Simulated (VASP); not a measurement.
The system is Na4BI.

```
CELL_PARAMETERS angstrom
-2.02731 3.59893 6.04348
2.02731 -3.59893 6.04348
2.02731 3.59893 -6.04348
ATOMIC_POSITIONS crystal
Na 0.08083 0.37427 0.70656
Na 0.66771 0.37427 0.29344
Na 0.33229 0.62573 0.70656
Na 0.91917 0.62573 0.29344
B 0.00000 0.00000 0.00000
I 0.50000 0.00000 0.50000
```

The cell was generated, and may not be a known phase.

| Quantity | Value |
| --- | --- |
| Program | VASP 6.6.1 |
| Task | relaxation of cell and atoms |
| Functional | PBE |
| Potentials or basis | VASP PAW PBE potentials, release 64 (Na_pv, B, I) |
| Cutoff | 600 eV |
| k mesh | 6 × 6 × 6 |
| Occupations | gaussian, width 0.1 eV |
| Spin | no spin polarisation |

At the start: pressure -0.0 GPa; volume 29.40 Å³/atom.

Question: Where does the relaxation end?

Answer: Over 11 steps the energy falls by 19.1 meV/atom and the volume is 30.41 Å³/atom (+3.4 %); space group Immm (No. 71, to 0.1 Å) before and after.

Step by step:
```tsv
step	energy change (eV)	largest force (eV/Å)	pressure (GPa)	volume (Å³)
1	0.0000	0.0890	-0.02	176.38
2	-0.0344	0.0567	-0.01	176.24
3	-0.0887	0.0488	0.13	175.61
4	-0.0910	0.0781	0.17	175.36
5	-0.0911	0.0735	0.17	175.39
6	-0.0961	0.0747	0.11	176.72
7	-0.1056	0.0847	-0.06	180.71
8	-0.1016	0.1236	-0.37	188.66
9	-0.1079	0.0943	-0.18	183.49
10	-0.1127	0.0635	-0.03	182.96
11	-0.1144	0.0365	0.11	182.45
```

Final structure:
```xyz
6
Lattice="-1.8866 3.6790 6.5718 1.8866 -3.6790 6.5718 1.8866 3.6790 -6.5718" Properties=species:S:1:pos:R:3 pbc="T T T"
Na    1.8866    1.5215   -1.6021
Na    0.0000    2.1575    4.9697
Na    1.8866    1.5215    1.6021
Na    0.0000    2.1575    8.1739
B     0.0000    0.0000    0.0000
I     0.0000    3.6790    0.0000
```

Time and hardware: the PBE cell relaxation behind this (6 atoms in its input) needed 58 min of wall time on one MPI rank of virtual AMD Turin. Command: `mpirun -np 1 vasp_std > vasp.out`. The host was shared with other jobs.
